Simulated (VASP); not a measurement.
A run of VASP 6.6.1 is set up as follows.

File INCAR:

```
SYSTEM = Nd3Si2I
ALGO = Normal ; EDIFF = 1E-6
ENCUT = 500 ; GGA = PE
GGA_COMPAT = .FALSE. ; ISIF = 2
ISMEAR = 0 ; LASPH = .TRUE.
LCHARG = .FALSE. ; LMAXMIX = 6
LREAL = .FALSE. ; LWAVE = .FALSE.
NBANDS = 33 ; NELM = 200
PREC = Accurate ; SIGMA = 0.15
```

KPOINTS

```
k-points
0
G
  4 4 2
  0 0 0
```

File POSCAR:

```
Nd3Si2I
1.0
    4.3103942457      0.0000000031      0.0000000000
   -2.1551971255      3.7329109156      0.0000000000
    0.0000000000      0.0000000000     11.2482526773
Nd Si I
3 2 1
Direct
    0.3333333333      0.6666666667      0.2094013680
    0.0000000000      0.0000000000      0.5000000000
    0.6666666667      0.3333333333      0.7905986320
    0.3333333333      0.6666666667      0.6577796018
    0.6666666667      0.3333333333      0.3422203982
    0.0000000000      0.0000000000      0.0000000000
```

Potentials or basis: VASP PAW PBE potentials, release 64 (Nd_3, Si, I), 4f in core.

Command:

```sh
$ cat potpaw_PBE.64/Nd_3/POTCAR potpaw_PBE.64/Si/POTCAR potpaw_PBE.64/I/POTCAR > POTCAR
$ mpirun -np 1 vasp_std > vasp.out
```

Problem. Estimate the pressure.

Solution. 0.2 GPa.

Problem. Predict the largest force.

Solution. 0.016 eV/Å.

Problem. What does it give for the band gap on the k mesh?

Solution. Zero (bands 24 and 25 overlap by 0.21 eV).

Forces in eV/Å, atoms in the order of the input:
```
Nd   0.000  0.000 -0.004
Nd   0.000  0.000  0.000
Nd   0.000  0.000  0.004
Si   0.000  0.000  0.016
Si   0.000  0.000 -0.016
I    0.000  0.000  0.000
```

Caveat: the k points lie up to 0.42 Å⁻¹ apart; spin-orbit coupling is left out, which moves the levels of the heavy elements; the 4f electrons are frozen in the core, so they carry no moment and show no levels; the run has no spin polarisation. Spin polarisation is off, so any magnetic state and its effect on volume and gap are missing.

Timing: the PBE single point behind this (6 atoms in its input) needed 27 s (wall time) on one MPI rank of Intel Xeon 6975P-C (Granite Rapids). The host was shared, so the time is rough.
